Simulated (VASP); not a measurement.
Runs of VASP 6.6.1 on TiCo. The structure is that of space group Pm-3m (No. 221), or close to it. The cells are those of the table. 

| task | cell | k mesh | cutoff (eV) | gap on the mesh (eV) | pressure (GPa) | moment (μB) |
| --- | --- | --- | --- | --- | --- | --- |
| single point | a = 2.850, b = 2.973, c = 2.973 Å, 2 atoms | 18 × 18 × 18 | 520 | none | 0.6 | 0.52 |
| single point | a = 2.939 Å, 2 atoms | 14 × 14 × 14 | 520 | none | -0.6 | (b) |
| relaxation of cell and atoms | relaxed from a = 2.934 Å, 2 atoms | 14 × 14 × 14 | 600 | none | 0.0 | 0.56 |
| single point | a = 2.682 Å, 2 atoms | 16 × 16 × 16 | 520 | none | 88.6 | 0.00 |
| single point | a = 2.764 Å, 2 atoms | 16 × 16 × 16 | 520 | none | (a) | 0.00 |

Alike in all rows: level PBEsol; potentials or basis VASP PAW PBE potentials, release 64 (Ti_sv, Co); spin collinear, ferromagnetic start; smearing gaussian 0.1 eV.

**Question.** Estimate the missing entries.

**Answer.** (a) 48.9; (b) 0.58.

Caveats: the PAW data sets were made with another functional, which shifts forces and pressure a little; the cell stands under pressure (at least some runs); the moments typed at the start vanished in this run (at least some runs).

A gap of «none» marks levels without a gap at the run's occupations.

Wall-clock times with 2 atoms in the input: PBEsol single point (4 runs), 57 s to 7.9 min each; PBEsol cell relaxation, 2 min. They ran on one MPI rank of Intel Xeon 6975P-C (Granite Rapids) or Intel Xeon 8259CL. Launch command: `mpirun -np 1 vasp_std > vasp.out`. The times give a sense of scale, and aren't a controlled comparison. The hosts were shared with other jobs, which can slow a run.
